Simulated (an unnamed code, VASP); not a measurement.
One calculation of ZrB2, two programs

INCAR

```
SYSTEM = ZrB2
  ALGO = Normal
  EDIFF = 1E-6
  EDIFFG = -0.002
  ENCUT = 600
  GGA = CA
  IBRION = 2
  ISIF = 3
  ISMEAR = 0
  LASPH = .TRUE.
  LCHARG = .FALSE.
  LREAL = .FALSE.
  LWAVE = .FALSE.
  NELM = 80
  NSW = 100
  PREC = Accurate
  SIGMA = 0.1
```

KPOINTS

```
k-points
0
G
  15 15 10
  0 0 0
```

The input POSCAR:

```
ZrB2
1.0
    3.1355276186      0.0000000000      0.0000000000
   -1.5677638093      2.7154465720      0.0000000000
    0.0000000000      0.0000000000      3.4861614446
Zr B
1 2
Direct
    0.0000000000      0.0000000000      0.0000000000
    0.3333333333      0.6666666667      0.5000000000
    0.6666666667      0.3333333333      0.5000000000
```

Input for the unnamed code:

```yaml
crystal:
  lattice:
    - [3.1355276186, 0.0, 0.0]
    - [-1.5677638093, 2.715446572, 0.0]
    - [0.0, 0.0, 3.4861614446]
  atoms:
    - { symbol: Zr, position: [0.0, 0.0, 0.0] }
    - { symbol: B, position: [0.3333333333, 0.6666666667, 0.5] }
    - { symbol: B, position: [0.6666666667, 0.3333333333, 0.5] }
basis:
  ecutwfc: 600.0
kpoints:
  mp_grid: { grid: [15, 15, 10] }
hamiltonian:
  xc: lda
  pseudopotentials: { kind: paw, paw: { folder: soft_1 } }
scf:
  occupations: { method: gaussian, width: 0.1 }
output:
  forces: true
  stress: true
  eigenvalues: true
  write_density: true
  write_potential: true
  elf: true
  volumetric_format: npy
relax:
  adjacent_minimum: "off"
  f_tol: 0.002
  max_steps: 80
  cell: { stress_tol: 0.02 }
```

Alike in both runs: task relaxation of cell and atoms; functional LDA; k mesh 15 × 15 × 10; occupations gaussian, width 0.1 eV; no spin polarisation.

```csv
,VASP,unnamed code
version,VASP 6.6.1,unnamed code
potentials or method,"VASP PAW LDA potentials, release 64 (Zr_sv, B)","scalar-relativistic, plane waves, PAW"
plane-wave cutoff (eV),600,600
valence electrons in the cell,18,18
```

The unnamed code gave:

| Property | Result |
| --- | --- |
| gap on the k mesh at the Fermi level, each at its own relaxed structure (eV) | none |
| relaxed volume (Å³/atom) | 9.89 |
| relaxed length of the cell vector where the two differ most in proportion (Å) | 3.487 |

Q: What did VASP give for the same quantities?

A: gap on the k mesh at the Fermi level, each at its own relaxed structure (eV): none; relaxed volume (Å³/atom): 9.90; relaxed length of the cell vector where the two differ most in proportion (Å): 3.490.

The unnamed code warns that its potentials were made for another functional, while VASP's fit it. LDA's correlation is that of Perdew and Zunger in VASP and of Perdew and Wang (1992) in the unnamed code. A gap of «none» marks a metal or a gap that the smearing closes.

Time and hardware:

- unnamed code: 3.7 s of wall time on 4 threads of an Intel Xeon 6975P-C (Granite Rapids), started by `dft run input.yaml --threads 4 --pin off --max-ram 10240MiB --backend cpu --events-out ev --progress --plain --runs-dir out`.

Each run was timed once on a host shared with other jobs, which can slow it. The unnamed code's time covers its whole relaxation, of 3 steps. The unnamed code was a development build. These times show the scale of the cost.
